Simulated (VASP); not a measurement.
# BaTiO3 (P1) in VASP: single point with PBE

Aim: the single point of BaTiO3 with PBE.

Everything below comes from runs of VASP 6.6.1. Logs are shortened: lines on timing, memory, paths and dates and some standing lists are left out, and cuts for length are marked.

## Step 1: The cell of the first run

The typed cell holds 5 atoms: a = 4.019 Å, b = 4.019 Å, c = 4.019 Å, α = 90.00°, β = 90.00°, γ = 90.00°.

## Step 2: Single point, PBE (atoms moved at random)

File INCAR:

```
SYSTEM = BaTiO3
PREC = Accurate
ENCUT = 600
EDIFF = 1E-6
ISMEAR = 0
SIGMA = 0.05
LREAL = .False.
LASPH = .True.
NELM = 120
ALGO = Normal
ISIF = 2
LWAVE = .False.
LCHARG = .False.
GGA = PE
NBANDS = 28
GGA_COMPAT = .False.
```

File KPOINTS:

```
regular mesh
0
Gamma
  6 6 6
  0 0 0
```

File POSCAR:

```
BaTiO3
1.0
    4.0192501412      0.0000000000      0.0000000000
    0.0000000000      4.0192501412      0.0000000000
    0.0000000000      0.0000000000      4.0192501412
Ba Ti O
1 1 3
Direct
    0.4683985665      0.4930781132      0.5348486150
    0.0340889575      0.0465359233     -0.0305286557
    0.5039558810     -0.0031216780      0.0005079900
   -0.0023767264      0.4776685783      0.0126220923
   -0.0040666787     -0.0141609368      0.4825499584
```

Potentials or basis: VASP PAW PBE potentials, release 64 (Ba_sv, Ti_sv, O).

Launch:

```console
> cat potpaw_PBE.64/Ba_sv/POTCAR potpaw_PBE.64/Ti_sv/POTCAR potpaw_PBE.64/O/POTCAR > POTCAR
> mpirun -np 1 vasp_std > vasp.out
```

OUTCAR:

```text
SYSTEM = BaTiO3
   PREC = Accurate
   ENCUT = 600
   EDIFF = 1E-6
   ISMEAR = 0
   LREAL = .False.
   LASPH = .True.
   NELM = 120
   ISIF = 2
   GGA = PE

 ion  position               nearest neighbor table
   1  0.468  0.493  0.535-   4 2.70   3 2.74   5 2.75   3 2.76   5 2.79   4 2.83   4 2.87   5 2.91
                             3 2.93   5 2.95   3 2.96   4 2.99   2 3.05   2 3.32   2 3.38   2 3.38
   2  0.034  0.047  0.969-   4 1.75   3 1.90   5 1.98   5 2.08   3 2.14   4 2.30   1 3.05   1 3.32
                             1 3.38   1 3.38   1 3.63   1 3.63   1 3.68
   3  0.504  0.997  0.001-   2 1.90   2 2.14   1 2.74   1 2.76   1 2.93   1 2.96
   4  0.998  0.478  0.013-   2 1.75   2 2.30   1 2.70   1 2.83   1 2.87   1 2.99
   5  0.996  0.986  0.483-   2 1.98   2 2.08   1 2.75   1 2.79   1 2.91   1 2.95

  LATTYP: Found a simple cubic cell.
 ALAT       =     4.0192501412

  Lattice vectors:

 A1 = (   4.0192501412,   0.0000000000,   0.0000000000)
 A2 = (   0.0000000000,   4.0192501412,   0.0000000000)
 A3 = (   0.0000000000,   0.0000000000,   4.0192501412)

Analysis of symmetry for initial positions (statically):
=====================================================================
 Subroutine PRICEL returns:
 Original cell was already a primitive cell.

 Routine SETGRP: Setting up the symmetry group for a
 simple cubic supercell.

 Subroutine GETGRP returns: Found  1 space group operations
 (whereof  1 operations were pure point group operations)
 out of a pool of 48 trial point group operations.

The static configuration has the point symmetry C_1 .

Analysis of symmetry for dynamics (positions and initial velocities):
=====================================================================
 Subroutine PRICEL returns:
 Original cell was already a primitive cell.

 Routine SETGRP: Setting up the symmetry group for a
 simple cubic supercell.

 Subroutine GETGRP returns: Found  1 space group operations
 (whereof  1 operations were pure point group operations)
 out of a pool of 48 trial point group operations.

The dynamic configuration has the point symmetry C_1 .

 Subroutine INISYM returns: Found  1 space group operations
 (whereof  1 operations are pure point group operations),
 and found     1 'primitive' translations

----------------------------------------------------------------------------------------

                                     Primitive cell

  volume of cell :      64.9285
[... 95 lines left out ...]
   EDIFF  = 0.1E-05   stopping-criterion for ELM
   LREAL  =      F    real-space projection
   EDIFFG = 0.1E-04   stopping-criterion for IOM
   NSW    =      0    number of steps for IOM
   IBRION =     -1    ionic relax: 0-MD 1-quasi-New 2-CG
   NFREE  =      0    steps in history (QN), initial steepest desc. (CG)
   ISIF   =      2    stress and relaxation
   ISYM   =      2    0-nonsym 1-usesym 2-fastsym
   POTIM  = 0.5000    time-step for ionic-motion
   TEBEG  =    0.0;   TEEND  =   0.0 temperature during run
   PSTRESS=    0.0 pullay stress
   NELECT =      40.0000    total number of electrons
   NUPDOWN=      -1.0000    fix difference up-down
   EMIN   =  10.00;   EMAX   =-10.00  energy-range for DOS
   EFERMI =   0.00;   METHOD = LEGACY
   ISMEAR =     0;   SIGMA  =   0.05  broadening in eV -4-tet -1-fermi 0-gaus
   EFERMI_NEDOS =   21; number of points for ismear=-14 and -15
   IALGO  =     38    algorithm
   IMIX   =      4    mixing-type and parameters
     AMIX     =   0.40;   BMIX     =  1.00
     AMIX_MAG =   1.60;   BMIX_MAG =  1.00
  volume/ion in A,a.u.               =      12.99        87.63
  Fermi-wavevector in a.u.,A,eV,Ry     =   1.392996  2.632380 26.401250  1.940437
  Thomas-Fermi vector in A             =   2.516685
   LORBIT       =      0    0 simple, 1 ext, 2 COOP (PROOUT), +10 PAW based schemes
   GGA     = PE    functional components
   LHFCALC =     F    Hartree Fock is set to
   AEXX    =    0.0000 exact exchange contribution
   IVDW    =     0    specifies the selected vdW correction
   LEPSILON=     F    determine dielectric tensor
   LRPA    =     F    only Hartree local field effects (RPA)
 non-spin polarized calculation
 Gauss-broadening in eV      SIGMA  =   0.05
  energy-cutoff  :      600.00
  volume of cell :       64.93
 maximum number of plane-waves:      2192
   NGX = 17   NGY = 17   NGZ = 17

 number of electron      40.0000000 magnetization

 Free energy of the ion-electron system (eV)
  ---------------------------------------------------
  ext. energy  EPLUGINS =         0.00000000
  ---------------------------------------------------
  free energy    TOTEN  =       -39.51369864 eV

  energy without entropy =      -39.51369864  energy(sigma->0) =      -39.51369864

 E-fermi :   4.1363     XC(G=0): -11.1569

 val. band max:        3.8258389987   @ k =   0.5000   0.5000   0.5000
 cond. band min:       6.0757356643   @ k =   0.0000   0.0000   0.0000
 fundamental gap:      2.2498966657
 Fermi energy:         4.1362551151

 k-point     1 :       0.0000    0.0000    0.0000
  band No.  band energies     occupation
      1     -52.5275      2.00000
      2     -28.9449      2.00000
      3     -28.7689      2.00000
      4     -28.7293      2.00000
      5     -21.2259      2.00000
      6     -13.1938      2.00000
[... 733 lines left out ...]
     27      10.8731      0.00000
     28      12.4089      0.00000

 [... further k-points ...]

------------------------ aborting loop because EDIFF is reached ----------------------------------------

  FORCE on cell =-STRESS in cart. coord.  units (eV):
  Direction    XX          YY          ZZ          XY          YZ          ZX
  --------------------------------------------------------------------------------------
  -------------------------------------------------------------------------------------
  Total        2.3151641      5.9511235      1.4702948      0.5966715     -0.8033899     -0.9618594
  in kB       57.1290823    146.8501641     36.2810543     14.7234902    -19.8244830    -23.7348818
  external PRESSURE =      80.0867669 kB  Pullay stress =       0.0000000 kB

 VOLUME and BASIS-vectors are now :
 -----------------------------------------------------------------------------
  energy-cutoff  :      600.00
  volume of cell :       64.93
      direct lattice vectors                 reciprocal lattice vectors
     4.019250141  0.000000000  0.000000000     0.248802629  0.000000000  0.000000000
     0.000000000  4.019250141  0.000000000     0.000000000  0.248802629  0.000000000
     0.000000000  0.000000000  4.019250141     0.000000000  0.000000000  0.248802629

 POSITION                                       TOTAL-FORCE (eV/Angst)
 -----------------------------------------------------------------------------------
      1.88261      1.98180      2.14969         1.395472      0.806262     -1.481632
      0.13701      0.18704      3.89655        -1.016738     -2.300727      1.050101
      2.02552      4.00670      0.00204        -0.592126      0.009516     -0.297541
      4.00970      1.91987      0.05073         0.028498      1.228179     -0.405668
      4.00291      3.96233      1.93949         0.184893      0.256770      1.134740
 -----------------------------------------------------------------------------------
    total drift:                               -0.000062     -0.000564      0.000099

  FREE ENERGIE OF THE ION-ELECTRON SYSTEM (eV)
  ---------------------------------------------------
  free  energy   TOTEN  =       -39.5136986442 eV

  energy  without entropy=      -39.5136986442  energy(sigma->0) =      -39.51369864
```

Run time: 5 min. Hardware: 1 thread of Oxide Virtual Turin-like, shared host; peak memory 0.33 GiB.

What came out:

```yaml
Free_energy: -39.5137 eV
Pressure: 8.0 GPa
Largest_force: 2.726 eV/Å
Band_gap_on_the_k_mesh: 2.25 eV (least direct gap 2.79 eV)
```

Forces on the atoms (eV/Å):
```
Ba   1.395  0.806 -1.482
Ti  -1.017 -2.301  1.050
O   -0.592  0.010 -0.298
O    0.028  1.228 -0.406
O    0.185  0.257  1.135
```

Stress tensor (GPa, compression positive):
```
 5.71  1.47 -2.37
 1.47 14.69 -1.98
-2.37 -1.98  3.63
```

Caveat: the cell differs from its parent crystal (atoms moved at random); the stress differs along the axes, from 4 to 15 GPa; spin-orbit coupling is left out, which moves the levels of the heavy elements; forces of over 1 eV/Å act on the atoms, so gaps and moduli don't describe the material at rest. A k mesh can miss the band edges.
